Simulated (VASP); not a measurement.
# PaGe (Fm-3m) in VASP: a series of runs

PaGe is run at these levels: PBE+U; tasks: single point.

Program: VASP 6.6.1. These are calculated values, not measurements. Logs are shortened: lines on timing, memory, paths and dates and some standing lists are left out, and cuts for length are marked.

## 1. The cell of the first run

Symmetry: Fm-3m, No. 225, cubic system. Conventional cell: a = 6.059 Å, b = 6.059 Å, c = 6.059 Å, α = 90.00°, β = 90.00°, γ = 90.00°. Pa (site symmetry m-3m) has 6 Ge at 3.03 Å within 4.0 Å. Within 4.0 Å of Ge (site symmetry m-3m) lie 6 Pa at 3.03 Å.

## 2. Single point, PBE+U, collinear spin

INCAR

```
PREC = Accurate
ENCUT = 520
EDIFF = 1E-6
ISMEAR = 0
SIGMA = 0.05
LREAL = False
LASPH = True
NELM = 150
ALGO = Normal
ISIF = 2
LWAVE = False
LCHARG = True
ISPIN = 2
MAGMOM = 2 0
LORBIT = 11
LMAXMIX = 6
LDAU = True
LDAUTYPE = 2
LDAUL = 3 -1
LDAUU = 3 0
LDAUJ = 0 0
LDAUPRINT = 1
GGA = PE
LELF = True
LVHAR = True
NBANDS = 24
```

KPOINTS

```
regular mesh
0
Gamma
  8 8 8
```

POSCAR

```
PaGe
1.0
    0.0000000000      3.0292847778      3.0292847778
    3.0292847778      0.0000000000      3.0292847778
    3.0292847778      3.0292847778      0.0000000000
Pa Ge
1 1
Direct
    0.5000000000      0.5000000000      0.5000000000
    0.0000000000      0.0000000000      0.0000000000
```

Potentials or basis: VASP PAW PBE potentials, release 64 (Pa, Ge_d).

On the command line:

```bash
$ cat potpaw_PBE.64/Pa/POTCAR potpaw_PBE.64/Ge_d/POTCAR > POTCAR
$ mpirun -np 1 vasp_std > vasp.out
```

OUTCAR:

```text
PREC = Accurate
   ENCUT = 520
   EDIFF = 1E-6
   ISMEAR = 0
   LREAL = False
   LASPH = True
   NELM = 150
   ISIF = 2
   ISPIN = 2
   LORBIT = 11
   GGA = PE

 ion  position               nearest neighbor table
   1  0.500  0.500  0.500-   2 3.03   2 3.03   2 3.03   2 3.03   2 3.03   2 3.03
   2  0.000  0.000  0.000-   1 3.03   1 3.03   1 3.03   1 3.03   1 3.03   1 3.03

  LATTYP: Found a face centered cubic cell.
 ALAT       =     6.0585695556

  Lattice vectors:

 A1 = (   0.0000000000,   3.0292847778,   3.0292847778)
 A2 = (   3.0292847778,   0.0000000000,   3.0292847778)
 A3 = (   3.0292847778,   3.0292847778,   0.0000000000)

Analysis of symmetry for initial positions (statically):
=====================================================================
 Subroutine PRICEL returns:
 Original cell was already a primitive cell.

 Routine SETGRP: Setting up the symmetry group for a
 face centered cubic supercell.

 Subroutine GETGRP returns: Found 48 space group operations
 (whereof 48 operations were pure point group operations)
 out of a pool of 48 trial point group operations.

The static configuration has the point symmetry O_h .

Analysis of symmetry for dynamics (positions and initial velocities):
=====================================================================
 Subroutine PRICEL returns:
 Original cell was already a primitive cell.

 Routine SETGRP: Setting up the symmetry group for a
 face centered cubic supercell.

 Subroutine GETGRP returns: Found 48 space group operations
 (whereof 48 operations were pure point group operations)
 out of a pool of 48 trial point group operations.

The dynamic configuration has the point symmetry O_h .

Analysis of structural, dynamic, and magnetic symmetry:
=====================================================================
 Subroutine PRICEL returns:
 Original cell was already a primitive cell.

 Routine SETGRP: Setting up the symmetry group for a
 face centered cubic supercell.

 Subroutine GETGRP returns: Found 48 space group operations
 (whereof 48 operations were pure point group operations)
 out of a pool of 48 trial point group operations.

The overall configuration has the point symmetry O_h .

 Subroutine INISYM returns: Found 48 space group operations
 (whereof 48 operations are pure point group operations),
 and found     1 'primitive' translations

----------------------------------------------------------------------------------------

                                     Primitive cell

  volume of cell :      55.5969

  direct lattice vectors                    reciprocal lattice vectors
     0.000000000  3.029284778  3.029284778    -0.165055462  0.165055462  0.165055462
     3.029284778  0.000000000  3.029284778     0.165055462 -0.165055462  0.165055462
     3.029284778  3.029284778  0.000000000     0.165055462  0.165055462 -0.165055462

  length of vectors
     4.284055617  4.284055617  4.284055617     0.285884447  0.285884447  0.285884447

  position of ions in fractional coordinates (direct lattice)
     0.500000000  0.500000000  0.500000000
     0.000000000  0.000000000  0.000000000

  ion indices of the primitive-cell ions
   primitive index   ion index
                 1           1
                 2           2

----------------------------------------------------------------------------------------

 KPOINTS: regular mesh

Automatic generation of k-mesh.
 Grid dimensions read from file:
 generate k-points for:    8    8    8

 Generating k-lattice:

[... 57 lines left out ...]
   LSORBIT =      F    spin-orbit coupling
   LASPH  =      T    aspherical Exc in radial PAW
   ENCUT  =  520.0 eV  38.22 Ry    6.18 a.u.   7.97  7.97  7.97*2*pi/ulx,y,z
   NELM   =    150;   NELMIN=  2; NELMDL= -5     # of ELM steps
   EDIFF  = 0.1E-05   stopping-criterion for ELM
   LREAL  =      F    real-space projection
   EDIFFG = 0.1E-04   stopping-criterion for IOM
   NSW    =      0    number of steps for IOM
   IBRION =     -1    ionic relax: 0-MD 1-quasi-New 2-CG
[... 22 lines left out ...]
  o =  0.0725  v =  0.0000  0.0000  0.0000  0.0000  0.0000  0.0000  0.0000  0.0000  0.0000 -0.0000  0.7629 -0.3959  0.0000  0.5111      0.0000  0.0000  0.0000  0.0000  0.0000  0.0000  0.0000  0.0000  0.0000  0.0000  0.0000  0.0000  0.0000  0.0000
  o =  0.0725  v =  0.0000  0.0000  0.0000  0.0000  0.0000  0.0000  0.0000  0.0000 -0.0000  0.0000 -0.6465 -0.4672 -0.0000  0.6032      0.0000  0.0000  0.0000  0.0000  0.0000  0.0000  0.0000  0.0000  0.0000  0.0000  0.0000  0.0000  0.0000  0.0000
  o =  0.1186  v =  0.0000  0.0000 -0.0000  1.0000  0.0021  0.0000 -0.0028  0.0000  0.0000  0.0000  0.0000  0.0000  0.0000  0.0000      0.0000  0.0000  0.0000  0.0000  0.0000  0.0000  0.0000  0.0000  0.0000  0.0000  0.0000  0.0000  0.0000  0.0000
  o =  0.1186  v = -0.0000  0.0000  0.0000 -0.0035  0.6124 -0.0000 -0.7906  0.0000  0.0000  0.0000  0.0000  0.0000  0.0000  0.0000      0.0000  0.0000  0.0000  0.0000  0.0000  0.0000  0.0000  0.0000  0.0000  0.0000  0.0000  0.0000  0.0000  0.0000
  o =  0.1186  v =  0.7906 -0.0000  0.6124 -0.0000 -0.0000 -0.0000  0.0000  0.0000  0.0000  0.0000  0.0000  0.0000  0.0000  0.0000      0.0000  0.0000  0.0000  0.0000  0.0000  0.0000  0.0000  0.0000  0.0000  0.0000  0.0000  0.0000  0.0000  0.0000

 number of electron      27.0000006 magnetization       0.2535810

 Free energy of the ion-electron system (eV)
  ---------------------------------------------------
  ext. energy  EPLUGINS =         0.00000000
  ---------------------------------------------------
  free energy    TOTEN  =       -13.21911054 eV

  energy without entropy =      -13.21541968  energy(sigma->0) =      -13.21726511

 E-fermi :   7.5473     XC(G=0): -10.5847

 val. band max:        7.5418904877   @ k =   0.5000   0.2500   0.1250
 cond. band min:       7.5832044408   @ k =   0.3750   0.1250   0.0000
 fundamental gap:      0.0413139531
 Fermi energy:         7.5473005254

 spin component 1

 k-point     1 :       0.0000    0.0000    0.0000
  band No.  band energies     occupation
      1     -36.0541      1.00000
      2     -16.0079      1.00000
      3     -16.0079      1.00000
      4     -15.9780      1.00000
      5     -15.9780      1.00000
      6     -15.9780      1.00000
[... 1289 lines left out ...]
     23      11.1410      0.00000
     24      13.5149      0.00000

 [... further k-points ...]

------------------------ aborting loop because EDIFF is reached ----------------------------------------

  FORCE on cell =-STRESS in cart. coord.  units (eV):
  Direction    XX          YY          ZZ          XY          YZ          ZX
  --------------------------------------------------------------------------------------
  -------------------------------------------------------------------------------------
  Total       -3.4249324     -3.4249324     -3.4249324      0.0000000     -0.0000000     -0.0000000
  in kB      -98.6988933    -98.6988933    -98.6988933      0.0000000     -0.0000000     -0.0000000
  external PRESSURE =     -98.6988933 kB  Pullay stress =       0.0000000 kB

 VOLUME and BASIS-vectors are now :
 -----------------------------------------------------------------------------
  energy-cutoff  :      520.00
  volume of cell :       55.60
      direct lattice vectors                 reciprocal lattice vectors
     0.000000000  3.029284778  3.029284778    -0.165055462  0.165055462  0.165055462
     3.029284778  0.000000000  3.029284778     0.165055462 -0.165055462  0.165055462
     3.029284778  3.029284778  0.000000000     0.165055462  0.165055462 -0.165055462

 POSITION                                       TOTAL-FORCE (eV/Angst)
 -----------------------------------------------------------------------------------
      3.02928      3.02928      3.02928        -0.000000      0.000000     -0.000000
      0.00000      0.00000      0.00000         0.000000      0.000000      0.000000
 -----------------------------------------------------------------------------------
    total drift:                                0.000000     -0.000000     -0.000000

  FREE ENERGIE OF THE ION-ELECTRON SYSTEM (eV)
  ---------------------------------------------------
  free  energy   TOTEN  =       -13.2191105421 eV

  energy  without entropy=      -13.2154196834  energy(sigma->0) =      -13.21726511

 total charge

# of ion       s       p       d       f       tot
--------------------------------------------------
    1        2.152   5.905   1.272   0.901  10.230
    2        1.141   1.304   9.987   0.000  12.432
--------------------------------------------------
tot          3.293   7.209  11.259   0.901  22.662

 magnetization (x)

# of ion       s       p       d       f       tot
--------------------------------------------------
    1        0.004   0.002   0.019   0.192   0.218
    2       -0.002  -0.007   0.002   0.000  -0.006
--------------------------------------------------
tot          0.002  -0.004   0.022   0.192   0.212
```

It took 72 s on 1 thread of Intel Xeon Platinum 8488C (Sapphire Rapids), shared host; peak memory 0.24 GiB.

What came out:

- Free energy: -13.2191 eV
- Pressure: -9.9 GPa
- Net moment: 0.25 μB per cell
- Site moments: Pa +0.22; Ge -0.01 μB
- Valence electrons inside the program's atomic spheres: Pa 10.23; Ge 12.43

Eigenvalues of the final occupation matrices:
| site | spin | trace | eigenvalues |
| --- | --- | --- | --- |
| site 1 f | 1 | 0.55 | 0.05 0.05 0.05 0.05 0.12 0.12 0.12 |
| site 1 f | 2 | 0.36 | 0.02 0.04 0.04 0.04 0.07 0.07 0.07 |

Caveat: the cell stands under tension; a moment this small can come from the mesh or the smearing; spin-orbit coupling is left out, which moves the levels of the heavy elements; the U is typed as a test and isn't derived for this compound.

## 3. Single point, PBE+U, collinear spin (27.16 Å³/atom)

This run uses another cell than the first one, of 27.16 Å³/atom.

INCAR

```
SYSTEM = PaGe
  PREC = Accurate
  ENCUT = 520
  EDIFF = 1E-6
  ISMEAR = 0
  SIGMA = 0.05
  LREAL = .False.
  LASPH = .True.
  NELM = 150
  ALGO = Fast
  ISIF = 2
  LWAVE = .False.
  LCHARG = .True.
  ISPIN = 2
  MAGMOM = 0.99 -0.02
  LORBIT = 11
  LMAXMIX = 6
  LDAU = .True.
  LDAUTYPE = 2
  LDAUL = 3 -1
  LDAUU = 3 0
  LDAUJ = 0 0
  LDAUPRINT = 1
  GGA = PE
  LELF = .True.
  LVHAR = .True.
  NBANDS = 24
```

KPOINTS

```
regular mesh
0
Gamma
  8 8 8
  0 0 0
```

POSCAR

```
PaGe
1.0
    0.0000000000      3.0060150768      3.0060150768
    3.0060150768      0.0000000000      3.0060150768
    3.0060150768      3.0060150768      0.0000000000
Pa Ge
1 1
Direct
    0.5000000000      0.5000000000      0.5000000000
    0.0000000000      0.0000000000      0.0000000000
```

Potentials or basis: VASP PAW PBE potentials, release 64 (Pa, Ge_d).

On the command line:

```bash
$ cat potpaw_PBE.64/Pa/POTCAR potpaw_PBE.64/Ge_d/POTCAR > POTCAR
$ mpirun -np 1 vasp_std > vasp.out
```

Run time: 3.6 min. Hardware: 1 thread of Intel Xeon Platinum 8488C (Sapphire Rapids), shared host; peak memory 0.28 GiB.

It converged, with:

```yaml
Free_energy: -13.2911 eV
Pressure: -8.2 GPa
Net_moment: 0.21 μB per cell
Site_moments: Pa +0.18; Ge -0.00 μB
Valence_electrons_inside_the_program's_atomic_spheres: Pa 10.26; Ge 12.46
```

Levels at points of the mesh, in eV from the Fermi level:
Spin up:
| k point | band 10 | band 11 | band 12 | band 13 | band 14 | band 15 | band 16 | band 17 | band 18 | band 19 |
| --- | --- | --- | --- | --- | --- | --- | --- | --- | --- | --- |
| (0.00, 0.00, 0.00) | -9.26 | -0.71 | -0.71 | -0.71 | 0.29 | 0.31 | 0.31 | 0.31 | 1.06 | 1.06 |
| (0.50, 0.00, 0.00) | -6.93 | -4.27 | -2.14 | -2.14 | 0.20 | 0.49 | 0.49 | 0.72 | 0.72 | 0.93 |
| (0.50, 0.50, 0.00) | -8.28 | -1.56 | -1.19 | -0.61 | -0.61 | 0.54 | 0.63 | 0.68 | 0.68 | 0.92 |
Spin down:
```
           k point  band 11  band 12  band 13  band 14  band 15  band 16
(0.00, 0.00, 0.00)    -0.57    -0.57    -0.57     0.37     0.37     0.37
(0.50, 0.00, 0.00)    -4.23    -2.11    -2.11     0.39     0.61     0.61
(0.50, 0.50, 0.00)    -1.50    -1.15    -0.53    -0.53     0.73     0.76
```

Eigenvalues of the final occupation matrices:
```tsv
site	spin	trace	eigenvalues
site 1 f	1	0.53	0.05 0.05 0.05 0.05 0.11 0.11 0.11
site 1 f	2	0.37	0.02 0.04 0.04 0.04 0.08 0.08 0.08
```

Caveat: the cell stands under tension; a moment this small can come from the mesh or the smearing; spin-orbit coupling is left out, which moves the levels of the heavy elements; the U is typed as a test and isn't derived for this compound.

## 4. Single point, PBE+U, collinear spin (26.66 Å³/atom)

This run uses another cell than the first one, of 26.66 Å³/atom.

INCAR

```
ALGO = Fast
EDIFF = 1E-7
ENCUT = 520
GGA = PE
ISIF = 2
ISMEAR = 0
ISPIN = 2
LASPH = True
LCHARG = False
LDAU = True
LDAUJ = 0 0
LDAUL = 3 -1
LDAUPRINT = 1
LDAUTYPE = 2
LDAUU = 3 0
LMAXMIX = 6
LORBIT = 11
LREAL = False
LWAVE = False
MAGMOM = 0.98 -0.02
NBANDS = 24
NELM = 150
PREC = Accurate
SIGMA = 0.05
```

KPOINTS

```
k-points
0
Gamma
  8 8 8
```

POSCAR

```
PaGe
1.0
    0.0000000000      2.9874564670      2.9874564670
    2.9874564670      0.0000000000      2.9874564670
    2.9874564670      2.9874564670      0.0000000000
Pa Ge
1 1
Direct
    0.5000000000      0.5000000000      0.5000000000
    0.0000000000      0.0000000000      0.0000000000
```

On the command line:

```bash
$ cat potpaw_PBE.64/Pa/POTCAR potpaw_PBE.64/Ge_d/POTCAR > POTCAR
$ mpirun -np 1 vasp_std > vasp.out
```

It took 6.4 min on 1 thread of Intel Xeon Platinum 8488C (Sapphire Rapids), shared host; peak memory 0.27 GiB.

It converged, with:

* Free energy: -13.3382 eV
* Pressure: -6.8 GPa
* Net moment: 0.17 μB per cell
* Site moments: Pa +0.14; Ge -0.00 μB
* Valence electrons inside the program's atomic spheres: Pa 10.29; Ge 12.47

Levels at points of the mesh, in eV from the Fermi level:
Spin up:
| k point | band 11 | band 12 | band 13 | band 14 | band 15 | band 16 | band 17 | band 18 |
| --- | --- | --- | --- | --- | --- | --- | --- | --- |
| (0.00, 0.00, 0.00) | -0.71 | -0.71 | -0.71 | 0.30 | 0.30 | 0.30 | 0.32 | 1.10 |
| (0.50, 0.00, 0.00) | -4.34 | -2.19 | -2.19 | 0.23 | 0.51 | 0.51 | 0.77 | 0.77 |
| (0.50, 0.50, 0.00) | -1.62 | -1.16 | -0.60 | -0.60 | 0.59 | 0.66 | 0.72 | 0.72 |
Spin down:
| k point | band 10 | band 11 | band 12 | band 13 | band 14 | band 15 | band 16 | band 17 |
| --- | --- | --- | --- | --- | --- | --- | --- | --- |
| (0.00, 0.00, 0.00) | -9.32 | -0.60 | -0.60 | -0.60 | 0.34 | 0.34 | 0.34 | 0.46 |
| (0.50, 0.00, 0.00) | -6.91 | -4.30 | -2.17 | -2.17 | 0.38 | 0.62 | 0.62 | 0.93 |
| (0.50, 0.50, 0.00) | -8.34 | -1.57 | -1.13 | -0.54 | -0.54 | 0.74 | 0.76 | 0.86 |

Eigenvalues of the final occupation matrices:
```tsv
site	spin	trace	eigenvalues
site 1 f	1	0.51	0.05 0.05 0.05 0.05 0.11 0.11 0.11
site 1 f	2	0.38	0.03 0.04 0.04 0.04 0.08 0.08 0.08
```

Caveat: the cell stands under tension; a moment this small can come from the mesh or the smearing; spin-orbit coupling is left out, which moves the levels of the heavy elements; the U is typed as a test and isn't derived for this compound.

## 5. Single point, PBE+U, collinear spin

INCAR

```
SYSTEM = PaGe
PREC     = Accurate       ! precision mode
ENCUT    = 520            ! plane-wave cutoff, eV
EDIFF    = 1E-6           ! SCF threshold, eV
ISMEAR   = 0              ! smearing method
SIGMA    = 0.05           ! smearing width, eV
LREAL    = .FALSE.        ! projectors in reciprocal space
LASPH    = .TRUE.         ! aspherical terms in the spheres
NELM     = 150            ! most SCF steps
ALGO     = Normal         ! electronic algorithm
ISIF     = 2              ! what is computed and relaxed
LWAVE    = .FALSE.        ! write WAVECAR
LCHARG   = .FALSE.        ! write CHGCAR
ISPIN    = 2              ! spin polarisation
MAGMOM   = 2 0            ! initial moments
LORBIT   = 11             ! projections on sites
LMAXMIX  = 6              ! l up to which the mixer works
LDAU     = .TRUE.         ! DFT+U
LDAUTYPE = 2            
LDAUL    = 3 -1           ! shell
LDAUU    = 3 0            ! U, eV
LDAUJ    = 0 0          
LDAUPRINT= 1            
GGA      = PE             ! functional
NBANDS   = 24             ! bands
```

KPOINTS

```
regular mesh
0
G
  4 4 4
  0 0 0
```

POSCAR

```
PaGe
1.0
    0.0000000000      3.0292847778      3.0292847778
    3.0292847778      0.0000000000      3.0292847778
    3.0292847778      3.0292847778      0.0000000000
Pa Ge
1 1
Direct
    0.5000000000      0.5000000000      0.5000000000
    0.0000000000      0.0000000000      0.0000000000
```

On the command line:

```bash
$ cat potpaw_PBE.64/Pa/POTCAR potpaw_PBE.64/Ge_d/POTCAR > POTCAR
$ mpirun -np 1 vasp_std > vasp.out
```

Run time: 32 s. Hardware: 1 thread of Intel Xeon Platinum 8488C (Sapphire Rapids), shared host; peak memory 0.21 GiB.

Results (log left out):

* Free energy: -13.2326 eV
* Pressure: -10.2 GPa
* Net moment: 0.00 μB per cell
* Valence electrons inside the program's atomic spheres: Pa 10.23; Ge 12.43

Levels at points of the mesh, in eV from the Fermi level:
Spin up:
| k point | band 10 | band 11 | band 12 | band 13 | band 14 | band 15 | band 16 | band 17 |
| --- | --- | --- | --- | --- | --- | --- | --- | --- |
| (0.00, 0.00, 0.00) | -9.06 | -0.52 | -0.52 | -0.52 | 0.46 | 0.46 | 0.46 | 0.51 |
| (0.50, 0.00, 0.00) | -6.84 | -4.07 | -1.97 | -1.97 | 0.39 | 0.60 | 0.60 | 0.86 |
| (0.50, 0.50, 0.00) | -8.10 | -1.36 | -1.09 | -0.48 | -0.48 | 0.71 | 0.71 | 0.81 |
Spin down:
```
           k point  band 9  band 10  band 11  band 12  band 13  band 14  band 15  band 16  band 17  band 18
(0.00, 0.00, 0.00)  -19.40    -9.06    -0.52    -0.52    -0.52     0.46     0.46     0.46     0.51     1.11
(0.50, 0.00, 0.00)  -19.41    -6.84    -4.07    -1.97    -1.97     0.39     0.60     0.60     0.86     0.86
(0.50, 0.50, 0.00)  -19.55    -8.10    -1.36    -1.09    -0.48    -0.48     0.71     0.71     0.81     0.81
```

Eigenvalues of the final occupation matrices:
| site | spin | trace | eigenvalues |
| --- | --- | --- | --- |
| site 1 f | 1 | 0.45 | 0.02 0.05 0.05 0.05 0.09 0.09 0.09 |
| site 1 f | 2 | 0.45 | 0.02 0.05 0.05 0.05 0.09 0.09 0.09 |

Caveat: the k points lie up to 0.45 Å⁻¹ apart; spin-orbit coupling is left out, which moves the levels of the heavy elements; the U is typed as a test and isn't derived for this compound.

## 6. Overview

| cell | k mesh | gap on the mesh (eV) | pressure (GPa) | moment (μB) |
| --- | --- | --- | --- | --- |
| a = 4.284 Å, angles 60.0°, 2 atoms | 8 × 8 × 8 | none | -9.9 | 0.25 |
| a = 4.251 Å, angles 60.0°, 2 atoms | 8 × 8 × 8 | none | -8.2 | 0.21 |
| a = 4.225 Å, angles 60.0°, 2 atoms | 8 × 8 × 8 | none | -6.8 | 0.17 |
| a = 4.284 Å, angles 60.0°, 2 atoms | 4 × 4 × 4 | none | -10.2 | 0.00 |

Alike in all rows: task single point; level PBE+U; potentials or basis VASP PAW PBE potentials, release 64 (Pa, Ge_d); spin collinear; Pa f U = 3.0 eV; cutoff (eV) 520; smearing gaussian 0.05 eV.

Caveats: some runs use coarse meshes; spin-orbit coupling is left out, which moves the levels of the heavy elements; the U is typed as a test and isn't derived for this compound; the cell stands under tension (at least some runs); a moment this small can come from the mesh or the smearing (at least some runs).

Absolute energies hang on the potentials; compare differences alone.

The gap in the log of VASP goes by the Fermi energy; the results here count the filled bands.